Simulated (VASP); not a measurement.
Input of a VASP 6.6.1 run:

INCAR

```
SYSTEM = Co
ALGO = Normal ; EDIFF = 1E-7
ENCUT = 520 ; GGA = RE
ISIF = 2 ; ISMEAR = -1
LASPH = .True. ; LCHARG = .True.
LELF = .True. ; LREAL = .False.
LVHAR = .True. ; LWAVE = .False.
NBANDS = 20 ; NELM = 100
PREC = Accurate ; SIGMA = 0.1
```

The input KPOINTS:

```
k-points
0
Gamma
  10 10 15
  0 0 0
```

File POSCAR:

```
Co
1.0
    4.0341296071      0.0000000000      0.0000000000
   -2.0170648036      3.4936587219      0.0000000000
    0.0000000000      0.0000000000      2.4735875930
Co
3
Direct
    0.0000000000      0.0000000000      0.0000000000
    0.3333333333      0.6666666667      0.5000000000
    0.6666666667      0.3333333333      0.5000000000
```

Potentials or basis: VASP PAW PBE potentials, release 64 (Co).

Run with:

```bash
$ cat potpaw_PBE.64/Co/POTCAR > POTCAR
$ mpirun -np 1 vasp_std > vasp.out
```

Problem. Estimate the pressure.

Solution. -14.5 GPa.

Stress tensor (GPa, compression positive):
```
-14.86   0.00   0.00
  0.00 -14.86   0.00
  0.00   0.00 -13.80
```

Caveat: the PAW data sets were made with another functional, which shifts forces and pressure a little; the run has no spin polarisation. Spin polarisation is off, so any magnetic state and its effect on volume and gap are missing.

The revPBE single point behind this (3 atoms in its input) took 3.2 min on one MPI rank of AMD EPYC 7R13. The host was shared, so the time is rough.
